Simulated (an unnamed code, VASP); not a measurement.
## AlN in VASP and in the unnamed code

```xyz
8
Lattice="-3.1136 0.0000 0.0000 0.0000 5.3928 0.0000 1.5568 -2.6964 -4.9834" Properties=species:S:1:pos:R:3 pbc="T T T"
Al   -1.6096   -0.9248   -4.9758
Al   -0.0528    1.7716   -4.9758
Al    0.0528    3.6212   -2.4842
Al   -1.5040    0.9248   -2.4842
N    -1.5096   -0.9548   -3.0722
N     0.0472    1.7416   -3.0722
N    -0.0472    3.6512   -0.5806
N    -1.6040    0.9548   -0.5806
```

Change from the starting cell: mode 4 frozen in at -0.053 Å and mode 15 at -0.056 Å (largest displacements).

Alike in both runs: task single point; functional PBEsol; k mesh 8 × 8 × 8; occupations gaussian, width 0.05 eV; no spin polarisation.

|  | VASP | unnamed code |
| --- | --- | --- |
| version | VASP 6.6.1 | unnamed code |
| potentials or method | VASP PAW PBE potentials, release 64 (Al, N) | scalar-relativistic, plane waves, PAW |
| plane-wave cutoff (eV) | 520 | 520 |
| valence electrons in the cell | 32 | 32 |

```tsv
	VASP	unnamed code	unnamed code less VASP
gap on the k mesh at the Fermi level (eV)	4.06	4.04	-0.016
least direct gap on the mesh (eV)	4.06	4.04	-0.016
pressure (GPa)	0.8	0.8	-0.03
traceless stress, the component that is largest in VASP (GPa)	6.06	5.98	-0.087
rms of the force components (eV/Å)	0.608	0.603	-0.0052
```

VASP's potentials were made for PBE, not for PBEsol, and the unnamed code warns of the same on its side. Atom by atom the forces differ by 0.005 eV/Å (rms over components).

Cost of the runs:

- unnamed code: 15 s of wall time on 2 threads of an Arm Neoverse V1, started by `dft run input.yaml --threads 2 --pin off --max-ram 4096MiB --backend cpu --events-out ev --progress --plain --runs-dir out`.

Each time is that of a single run on a shared host, so it is rough. A time includes anything else that the run computed. The unnamed code was a development build. These times show the scale of the cost.
